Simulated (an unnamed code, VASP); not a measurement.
# Two plane-wave programs on I

INCAR

```
SYSTEM = I
ALGO = Normal
EDIFF = 1E-6
EDIFFG = -0.005
ENCUT = 600
GGA = PS
IBRION = 2
ISIF = 3
ISMEAR = 0
LASPH = .TRUE.
LCHARG = .FALSE.
LREAL = .FALSE.
LWAVE = .FALSE.
NELM = 80
NSW = 100
PREC = Accurate
SIGMA = 0.1
```

The input KPOINTS:

```
k-points
0
G
  14 14 14
  0 0 0
```

The input POSCAR:

```
I
1.0
    0.0000000000      2.3656004428      3.9098401324
    2.1922454667      0.0000000000      3.9098401324
    2.1922454667      2.3656004428      0.0000000000
I
1
Direct
    0.0000000000      0.0000000000      0.0000000000
```

Input for the unnamed code:

```yaml
crystal:
  lattice:
    - [0.0, 2.3656004428, 3.9098401324]
    - [2.1922454667, 0.0, 3.9098401324]
    - [2.1922454667, 2.3656004428, 0.0]
  atoms:
    - { symbol: I, position: [0.0, 0.0, 0.0] }
basis:
  ecutwfc: 420
kpoints:
  mp_grid: { grid: [14, 14, 14] }
hamiltonian:
  xc: pbesol
scf:
  occupations: { method: gaussian, width: 0.1 }
output:
  forces: true
  stress: true
  eigenvalues: true
relax:
  adjacent_minimum: "off"
  f_tol: 0.005
  max_steps: 80
  cell: { stress_tol: 0.05 }
```

Alike in both runs: task relaxation of cell and atoms; functional PBEsol; k mesh 14 × 14 × 14; occupations gaussian, width 0.1 eV; no spin polarisation.

|  | VASP | unnamed code |
| --- | --- | --- |
| version | VASP 6.6.1 | unnamed code |
| potentials or method | VASP PAW PBE potentials, release 64 (I) | scalar-relativistic, plane waves, PAW |
| plane-wave cutoff (eV) | 600 | 420 |
| valence electrons in the cell | 7 | 17 |

|  | VASP | unnamed code | unnamed code less VASP |
| --- | --- | --- | --- |
| gap on the k mesh at the Fermi level, each at its own relaxed structure (eV) | none | none | - |
| relaxed volume (Å³/atom) | 37.99 | 37.95 | -0.040 |
| relaxed length of the cell vector where the two differ most in proportion (Å) | 4.391 | 4.384 | -0.0073 |

VASP's potentials were made for PBE, not for PBEsol. A gap of «none» marks a metal or a gap that the smearing closes. VASP's potentials hold 7 valence electrons a cell and the unnamed code's 17, so a difference there can come from the potentials and not from the codes.

Neither program's run includes spin-orbit coupling.

How long it took:

- unnamed code: 115 s of wall time on 1 thread of a virtual AMD Turin (Zen 5), started by `dft run input.yaml --threads 1 --pin off --max-ram 2560MiB --backend cpu --events-out ev --progress --plain --runs-dir out`.

Each run was timed once on a shared host, so it is rough. The unnamed code's time covers its whole relaxation, of 8 steps. The unnamed code was a development build.
